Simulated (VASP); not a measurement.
# MoS2 (R3m) in VASP: single point with PBEsol

Aim: the single point of MoS2 with PBEsol.

All numbers are computed with VASP 6.6.1; they aren't measurements. Logs are shortened: lines on timing, memory, paths and dates and some standing lists are left out, and cuts for length are marked.

### Step 1. The cell of the first run

Symmetry: R3m, No. 160, trigonal system. Conventional cell: a = 3.160 Å, b = 3.160 Å, c = 18.450 Å, α = 90.00°, β = 90.00°, γ = 120.00°. Within 3.2 Å of Mo (site symmetry 3m) lie 6 S at 2.39 Å and 6 Mo at 3.16 Å. S (site symmetry 3m) has 3 Mo at 2.39 Å and 7 S at 3.08 to 3.16 Å within 3.2 Å. Within 3.2 Å of S (site symmetry 3m) lie 3 Mo at 2.39 Å and 7 S at 3.08 to 3.16 Å.

### Step 2. Single point, PBEsol

The input, INCAR:

```
  PREC = Accurate
  ENCUT = 500
  EDIFF = 1E-6
  ISMEAR = -1
  SIGMA = 0.1
  LREAL = F
  LASPH = T
  NELM = 120
  ALGO = Normal
  ISIF = 2
  LWAVE = F
  LCHARG = F
  GGA = PS
  NBANDS = 20
  GGA_COMPAT = F
```

The input, KPOINTS:

```
Automatic mesh
0
Gamma
  10 10 10
```

The input, POSCAR:

```
MoS2
1.0
    6.4149070000      0.0000000000      0.0000000000
    5.6365948772      3.0626508141      0.0000000000
    5.6365948772      1.4324290918      2.7070236249
Mo S
1 2
Direct
    0.0000000000      0.0000000000      0.0000000000
    0.2500000000      0.2500000000      0.2500000000
    0.4170000000      0.4170000000      0.4170000000
```

Potentials or basis: VASP PAW PBE potentials, release 64 (Mo_sv, S).

Launch:

```
$ cat potpaw_PBE.64/Mo_sv/POTCAR potpaw_PBE.64/S/POTCAR > POTCAR
$ mpirun -np 1 vasp_std > vasp.out
```

OUTCAR:

```text
PREC = Accurate
   ENCUT = 500
   EDIFF = 1E-6
   ISMEAR = -1
   LREAL = F
   LASPH = T
   NELM = 120
   ISIF = 2
   GGA = PS

 ion  position               nearest neighbor table
   1  0.000  0.000  0.000-   2 2.39   2 2.39   2 2.39   3 2.39   3 2.39   3 2.39
   2  0.250  0.250  0.250-   1 2.39   1 2.39   1 2.39
   3  0.417  0.417  0.417-   1 2.39   1 2.39   1 2.39

  LATTYP: Found a trigonal (rhomboedric) cell.
 ALAT       =     6.4149070000
 COS(alpha) =     0.8786713318

  Lattice vectors:

 A1 = (   6.4149070000,   0.0000000000,   0.0000000000)
 A2 = (   5.6365948772,   3.0626508141,   0.0000000000)
 A3 = (   5.6365948772,   1.4324290918,   2.7070236249)

Analysis of symmetry for initial positions (statically):
=====================================================================
 Subroutine PRICEL returns:
 Original cell was already a primitive cell.

 Routine SETGRP: Setting up the symmetry group for a
 trigonal (rhombohedral) supercell.

 Subroutine GETGRP returns: Found  6 space group operations
 (whereof  6 operations were pure point group operations)
 out of a pool of 12 trial point group operations.

The static configuration has the point symmetry C_3v.

Analysis of symmetry for dynamics (positions and initial velocities):
=====================================================================
 Subroutine PRICEL returns:
 Original cell was already a primitive cell.

 Routine SETGRP: Setting up the symmetry group for a
 trigonal (rhombohedral) supercell.

 Subroutine GETGRP returns: Found  6 space group operations
 (whereof  6 operations were pure point group operations)
 out of a pool of 12 trial point group operations.

The dynamic configuration has the point symmetry C_3v.

 Subroutine INISYM returns: Found  6 space group operations
 (whereof  6 operations are pure point group operations),
 and found     1 'primitive' translations

----------------------------------------------------------------------------------------

                                     Primitive cell

  volume of cell :      53.1839

  direct lattice vectors                    reciprocal lattice vectors
     6.414907000  0.000000000  0.000000000     0.155886905 -0.286898959 -0.172776075
     5.636594877  3.062650814  0.000000000     0.000000000  0.326514533 -0.172776075
     5.636594877  1.432429092  2.707023625     0.000000000  0.000000000  0.369409410

  length of vectors
     6.414907000  6.414907000  6.414907000     0.369409410  0.369409410  0.369409410

  position of ions in fractional coordinates (direct lattice)
     0.000000000  0.000000000  0.000000000
     0.250000000  0.250000000  0.250000000
     0.417000000  0.417000000  0.417000000

  ion indices of the primitive-cell ions
   primitive index   ion index
                 1           1
                 2           2
                 3           3

----------------------------------------------------------------------------------------

 KPOINTS: Automatic mesh

Automatic generation of k-mesh.
 Grid dimensions read from file:
 generate k-points for:   10   10   10

 Generating k-lattice:

  Cartesian coordinates                     Fractional coordinates (reciprocal lattice)
     0.015588691 -0.028689896 -0.017277607     0.100000000  0.000000000  0.000000000
     0.000000000  0.032651453 -0.017277607     0.000000000  0.100000000 -0.000000000
     0.000000000  0.000000000  0.036940941     0.000000000  0.000000000  0.100000000

  Length of vectors
     0.036940941  0.036940941  0.036940941

  Shift w.r.t. Gamma in fractional coordinates (k-lattice)
     0.000000000  0.000000000  0.000000000

 Subroutine IBZKPT returns following result:
 ===========================================

 Found    116 irreducible k-points:

 Following reciprocal coordinates:
            Coordinates               Weight
  0.000000  0.000000  0.000000      1.000000
  0.100000  0.000000  0.000000      6.000000
  0.200000  0.000000  0.000000      6.000000
  0.300000  0.000000 -0.000000      6.000000
  0.400000  0.000000  0.000000      6.000000
  0.500000  0.000000  0.000000      3.000000
[... 16 lines left out ...]
  0.300000  0.300000  0.000000      6.000000
  0.400000  0.300000  0.000000     12.000000
 [... further k-points ...]
   k-points           NKPTS =    116   k-points in BZ     NKDIM =    116   number of bands    NBANDS=     20
   number of dos      NEDOS =    301   number of ions     NIONS =      3
   total plane-waves  NPLWV = 110592
   dimension x,y,z NGX =    48 NGY =   48 NGZ =   48
   dimension x,y,z NGXF=    96 NGYF=   96 NGZF=   96
   ions per type =               1   2
   NGX,Y,Z   is equivalent  to a cutoff of  12.44, 12.44, 12.44 a.u.
   NGXF,Y,Z  is equivalent  to a cutoff of  24.88, 24.88, 24.88 a.u.
 SYSTEM =  unknown system
   PREC   = accura    normal or accurate (medium, high low for compatibility)
   ISTART =      0    job   : 0-new  1-cont  2-samecut
   ICHARG =      2    charge: 1-file 2-atom 10-const
   ISPIN  =      1    spin polarized calculation?
   LNONCOLLINEAR =      F non collinear calculations
   LSORBIT =      F    spin-orbit coupling
   LASPH  =      T    aspherical Exc in radial PAW
   ENCUT  =  500.0 eV  36.75 Ry    6.06 a.u.  11.70 11.70 11.70*2*pi/ulx,y,z
   NELM   =    120;   NELMIN=  2; NELMDL= -5     # of ELM steps
   EDIFF  = 0.1E-05   stopping-criterion for ELM
   LREAL  =      F    real-space projection
   EDIFFG = 0.1E-04   stopping-criterion for IOM
   NSW    =      0    number of steps for IOM
   IBRION =     -1    ionic relax: 0-MD 1-quasi-New 2-CG
   NFREE  =      0    steps in history (QN), initial steepest desc. (CG)
   ISIF   =      2    stress and relaxation
   ISYM   =      2    0-nonsym 1-usesym 2-fastsym
   POTIM  = 0.5000    time-step for ionic-motion
   TEBEG  =    0.0;   TEEND  =   0.0 temperature during run
   PSTRESS=    0.0 pullay stress
   NELECT =      26.0000    total number of electrons
   NUPDOWN=      -1.0000    fix difference up-down
   EMIN   =  10.00;   EMAX   =-10.00  energy-range for DOS
   EFERMI =   0.00;   METHOD = LEGACY
   ISMEAR =    -1;   SIGMA  =   0.10  broadening in eV -4-tet -1-fermi 0-gaus
   EFERMI_NEDOS =   21; number of points for ismear=-14 and -15
   IALGO  =     38    algorithm
   IMIX   =      4    mixing-type and parameters
     AMIX     =   0.40;   BMIX     =  1.00
     AMIX_MAG =   1.60;   BMIX_MAG =  1.00
  volume/ion in A,a.u.               =      17.73       119.63
  Fermi-wavevector in a.u.,A,eV,Ry     =   1.289652  2.437090 22.629253  1.663203
  Thomas-Fermi vector in A             =   2.421532
   LORBIT       =      0    0 simple, 1 ext, 2 COOP (PROOUT), +10 PAW based schemes
   GGA     = PS    functional components
   LHFCALC =     F    Hartree Fock is set to
   AEXX    =    0.0000 exact exchange contribution
   IVDW    =     0    specifies the selected vdW correction
   LEPSILON=     F    determine dielectric tensor
   LRPA    =     F    only Hartree local field effects (RPA)
 non-spin polarized calculation
  energy-cutoff  :      500.00
  volume of cell :       53.18
 maximum number of plane-waves:      1367
   NGX = 23   NGY = 23   NGZ = 23

 number of electron      25.9999998 magnetization

 Free energy of the ion-electron system (eV)
  ---------------------------------------------------
  ext. energy  EPLUGINS =         0.00000000
  ---------------------------------------------------
  free energy    TOTEN  =       -23.44408037 eV

  energy without entropy =      -23.44371708  energy(sigma->0) =      -23.44389873

 E-fermi :   7.9165     XC(G=0): -11.0041

 val. band max:        7.5818185993   @ k =   0.5000   0.5000   0.5000
 cond. band min:       8.5066678756   @ k =  -0.2000   0.2000  -0.0000
 fundamental gap:      0.9248492762
 Fermi energy:         7.9165482983

 k-point     1 :       0.0000    0.0000    0.0000
  band No.  band energies     occupation
      1     -53.8939      2.00000
      2     -28.0980      2.00000
      3     -27.8600      2.00000
      4     -27.8600      2.00000
      5      -7.5419      2.00000
      6      -5.7964      2.00000
[... 12 lines left out ...]
     19      15.6147      0.00000
     20      15.9522      0.00000

 k-point     2 :       0.1000    0.0000    0.0000
  band No.  band energies     occupation
      1     -53.8899      2.00000
      2     -28.0900      2.00000
      3     -27.9004      2.00000
      4     -27.8691      2.00000
      5      -7.3847      2.00000
      6      -5.7493      2.00000
[... 12 lines left out ...]
     19      16.0129      0.00000
     20      16.2797      0.00000

 k-point     3 :       0.2000    0.0000    0.0000
  band No.  band energies     occupation
      1     -53.8794      2.00000
      2     -28.0690      2.00000
      3     -28.0050      2.00000
      4     -27.8930      2.00000
      5      -6.9469      2.00000
      6      -5.6180      2.00000
[... 12 lines left out ...]
     19      16.1494      0.00000
     20      16.5704      0.00000

 k-point     4 :       0.3000    0.0000   -0.0000
  band No.  band energies     occupation
      1     -53.8663      2.00000
      2     -28.1321      2.00000
      3     -28.0430      2.00000
      4     -27.9222      2.00000
      5      -6.3351      2.00000
      6      -5.4372      2.00000
[... 12 lines left out ...]
     19      15.2495      0.00000
     20      15.7334      0.00000

 k-point     5 :       0.4000    0.0000    0.0000
  band No.  band energies     occupation
      1     -53.8557      2.00000
      2     -28.2330      2.00000
      3     -28.0219      2.00000
      4     -27.9458      2.00000
      5      -5.7504      2.00000
      6      -5.2743      2.00000
[... 12 lines left out ...]
     19      14.4762      0.00000
     20      15.0214      0.00000
[... 353 lines left out ...]
      6      -5.1722      2.00000
[... 12 lines left out ...]
     19      15.5664      0.00000
     20      16.5100      0.00000

 k-point    22 :      -0.2000    0.2000   -0.0000
  band No.  band energies     occupation
      1     -53.8602      2.00000
      2     -28.1535      2.00000
      3     -28.0310      2.00000
      4     -27.9737      2.00000
      5      -6.0367      2.00000
      6      -5.3166      2.00000
[... 12 lines left out ...]
     19      15.6771      0.00000
     20      16.5400      0.00000

 k-point    23 :       0.3000    0.3000    0.0000
  band No.  band energies     occupation
      1     -53.8663      2.00000
      2     -28.1321      2.00000
      3     -28.0430      2.00000
      4     -27.9222      2.00000
      5      -6.2876      2.00000
      6      -5.5049      2.00000
[... 12 lines left out ...]
     19      15.3979      0.00000
     20      16.1191      0.00000

 k-point    24 :       0.4000    0.3000    0.0000
  band No.  band energies     occupation
      1     -53.8590      2.00000
      2     -28.1852      2.00000
      3     -28.0285      2.00000
      4     -27.9560      2.00000
      5      -5.8933      2.00000
      6      -5.3912      2.00000
[... 12 lines left out ...]
     19      15.1912      0.00000
     20      16.0943      0.00000

 [... further k-points ...]
[... 5 lines left out ...]
  --------------------------------------------------------------------------------------
  -------------------------------------------------------------------------------------
  Total        0.6817103     -0.1578572     -0.1947999      0.2280900      0.0349074      0.1373602
  in kB       20.5366932     -4.7554877     -5.8683949      6.8712689      1.0515935      4.1380104
  external PRESSURE =       3.3042702 kB  Pullay stress =       0.0000000 kB

 VOLUME and BASIS-vectors are now :
 -----------------------------------------------------------------------------
  energy-cutoff  :      500.00
  volume of cell :       53.18
      direct lattice vectors                 reciprocal lattice vectors
     6.414907000  0.000000000  0.000000000     0.155886905 -0.286898959 -0.172776075
     5.636594877  3.062650814  0.000000000     0.000000000  0.326514533 -0.172776075
     5.636594877  1.432429092  2.707023625     0.000000000  0.000000000  0.369409410

 POSITION                                       TOTAL-FORCE (eV/Angst)
 -----------------------------------------------------------------------------------
      0.00000      0.00000      0.00000         0.082527      0.020973      0.012630
      4.42202      1.12377      0.67676        -0.248880     -0.063248     -0.038089
      7.37594      1.87445      1.12883         0.166353      0.042275      0.025459
 -----------------------------------------------------------------------------------
    total drift:                                0.000070      0.000018      0.000011

  FREE ENERGIE OF THE ION-ELECTRON SYSTEM (eV)
  ---------------------------------------------------
  free  energy   TOTEN  =       -23.4440803731 eV

  energy  without entropy=      -23.4437170798  energy(sigma->0) =      -23.44389873
```

Wall time 4.2 min (1 thread of Intel Xeon (Emerald Rapids), shared host); peak memory 0.38 GiB.

Results:

```
Free energy            : -23.4441 eV
Pressure               : 0.3 GPa
Largest force          : 0.260 eV/Å
Band gap on the k mesh : 0.92 eV (least direct gap 1.96 eV)
```

Forces on the atoms (eV/Å):
```
Mo   0.083  0.021  0.013
S   -0.249 -0.063 -0.038
S    0.166  0.042  0.025
```

Stress tensor (GPa, compression positive):
```
 2.05  0.69  0.41
 0.69 -0.48  0.11
 0.41  0.11 -0.59
```

Caveat: the PAW data sets were made with another functional, which shifts forces and pressure a little.
